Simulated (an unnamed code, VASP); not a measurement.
Two plane-wave programs on GeW2

The input INCAR:

```
SYSTEM = GeW2
PREC     = Accurate       ! precision mode
ENCUT    = 620            ! plane-wave cutoff, eV
EDIFF    = 1E-7           ! SCF threshold, eV
ISMEAR   = 0              ! smearing method
SIGMA    = 0.1            ! smearing width, eV
LREAL    = .False.        ! projectors in reciprocal space
LASPH    = .True.         ! aspherical terms in the spheres
NELM     = 300            ! most SCF steps
ALGO     = All            ! electronic algorithm
ISIF     = 3              ! what is computed and relaxed
LWAVE    = .False.        ! write WAVECAR
LCHARG   = .False.        ! write CHGCAR
GGA      = PE             ! functional
IBRION   = 2              ! ionic algorithm
NSW      = 90             ! ionic steps
EDIFFG   = -0.04          ! ionic threshold
GGA_COMPAT= .False.      
NELMIN   = 4            
ISEARCH  = 1            
KPAR     = 4
```

KPOINTS

```
Automatic mesh
0
Gamma
  6 6 6
  0 0 0
```

File POSCAR:

```
GeW2
1.0
   -1.9991535999      1.9991535999      3.2788174723
    1.9991535999     -1.9991535999      3.2788174723
    1.9991535999      1.9991535999     -3.2788174723
Ge W
1 2
Direct
    0.0000000000      0.0000000000      0.0000000000
    0.5930000000      0.5930000000      0.0000000000
    0.4070000000      0.4070000000      0.0000000000
```

Input for the unnamed code:

```yaml
crystal:
  lattice:
    - [-1.9991535999, 1.9991535999, 3.2788174723]
    - [1.9991535999, -1.9991535999, 3.2788174723]
    - [1.9991535999, 1.9991535999, -3.2788174723]
  atoms:
    - { symbol: Ge, position: [0.0, 0.0, 0.0] }
    - { symbol: W, position: [0.593, 0.593, 0.0] }
    - { symbol: W, position: [0.407, 0.407, 0.0] }
basis:
  ecutwfc: 420
kpoints:
  mp_grid: { grid: [6, 6, 6] }
hamiltonian:
  xc: pbe
scf:
  occupations: { method: gaussian, width: 0.1 }
  lower_state_search: "off"
output:
  forces: true
  stress: true
  eigenvalues: true
relax:
  adjacent_minimum: "off"
  f_tol: 0.04
  max_steps: 70
  cell: { stress_tol: 0.4 }
```

Alike in both runs: task relaxation of cell and atoms; functional PBE; k mesh 6 × 6 × 6; occupations gaussian, width 0.1 eV; no spin polarisation.

```csv
,VASP,unnamed code
version,VASP 6.6.1,unnamed code
potentials or method,"VASP PAW PBE potentials, release 64 (Ge_d, W_sv)","scalar-relativistic, plane waves, PAW"
plane-wave cutoff (eV),620,420
valence electrons in the cell,42,42
```

The unnamed code gave:

```
gap on the k mesh at the Fermi level, each at its own relaxed structure (eV)  : none
relaxed volume (Å³/atom)                                                      : 15.64
relaxed length of the cell vector where the two differ most in proportion (Å) : 4.971
```

Q: Which values does VASP return?

A: gap on the k mesh at the Fermi level, each at its own relaxed structure (eV): none; relaxed volume (Å³/atom): 15.66; relaxed length of the cell vector where the two differ most in proportion (Å): 4.960.

A gap of «none» marks a metal or a gap that the smearing closes.

The k mesh is coarse, so the values compare programs but aren't converged. Neither program's run includes spin-orbit coupling.

Run times:

- unnamed code: 69 s of wall time on 1 thread of an Intel Xeon Platinum 8259CL (Skylake/Cascade Lake), started by `dft run input.yaml --threads 1 --pin off --max-ram 2560MiB --backend cpu --events-out ev --progress --plain --runs-dir out`.

Each run was timed once on a shared host, so it is rough. The unnamed code's time covers its whole relaxation, of 16 steps. The unnamed code was a development build. These times show the scale of the cost.
